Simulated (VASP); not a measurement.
Here is a VASP 6.6.1 calculation.

The input INCAR:

```
SYSTEM = W8C8Cl
ALGO = Normal
EDIFF = 1E-6
ENCUT = 520
GGA = PS
ISIF = 2
ISMEAR = 0
LASPH = .TRUE.
LCHARG = .FALSE.
LREAL = Auto
LWAVE = .FALSE.
NBANDS = 90
NELM = 60
PREC = Accurate
SIGMA = 0.1
```

File KPOINTS:

```
k-points
0
G
  4 4 1
  0 0 0
```

The input POSCAR:

```
W8C8Cl
1.0
    5.8040000000      0.0000000000      0.0000000000
    0.0000000000      5.6620000000      0.0000000000
    0.0000000000      0.0000000000     16.1886760000
W C Cl
8 8 1
Direct
    0.0000000000      0.0000000000      0.0617715742
    0.2500000000      0.0000000000      0.2170162649
    0.0000000000      0.5000000000      0.0617715742
    0.2500000000      0.5000000000      0.2170162649
    0.5000000000      0.0000000000      0.0617715742
    0.7500000000      0.0000000000      0.2170162649
    0.5000000000      0.5000000000      0.0617715742
    0.7500000000      0.5000000000      0.2170162649
    0.0000000000      0.2500000000      0.1652679935
    0.2500000000      0.2500000000      0.3205126843
    0.0000000000      0.7500000000      0.1652679935
    0.2500000000      0.7500000000      0.3205126843
    0.5000000000      0.2500000000      0.1652679935
    0.7500000000      0.2500000000      0.3205126843
    0.5000000000      0.7500000000      0.1652679935
    0.7500000000      0.7500000000      0.3205126843
    0.5054646795      0.5211812081      0.3588110603
```

Potentials or basis: VASP PAW PBE potentials, release 64 (W_sv, C, Cl).

Run with:

```console
$ cat potpaw_PBE.64/W_sv/POTCAR potpaw_PBE.64/C/POTCAR potpaw_PBE.64/Cl/POTCAR > POTCAR
$ mpirun -np 1 vasp_std > vasp.out
```

Question: Estimate the largest force.

Answer: 2.602 eV/Å.

Question: Estimate the band gap on the k mesh.

Answer: Zero (an odd number of electrons rules out a gap without spin polarisation).

Forces on the atoms (eV/Å):
```
W   -0.002  0.055  0.737
W    0.139  0.299  2.562
W   -0.013 -0.002  1.970
W   -0.010 -0.086  1.116
W    0.013 -0.029  1.580
W   -0.206  0.311  2.575
W    0.006 -0.048  0.179
W    0.026 -0.078  1.079
C   -0.002 -0.096 -1.063
C   -0.098  0.041 -1.865
C    0.002  0.032 -0.816
C    0.217 -0.489 -1.669
C   -0.011  0.177 -0.834
C    0.142  0.114 -1.784
C   -0.016 -0.205 -0.698
C   -0.221 -0.609 -1.617
Cl   0.034  0.615 -1.452
```

Caveat: there is no dipole correction, which matters where the two faces differ; the PAW data sets were made with another functional, which shifts forces and pressure a little; spin-orbit coupling is left out, which moves the levels of the heavy elements; an odd number of electrons without spin polarisation forces a metal; a magnetic or distorted state may lie lower.

The PBEsol single point behind this (17 atoms in its input) took 21 min (wall time) on one MPI rank of Intel Xeon Platinum 8259CL (Skylake/Cascade Lake). The host was shared with other jobs.
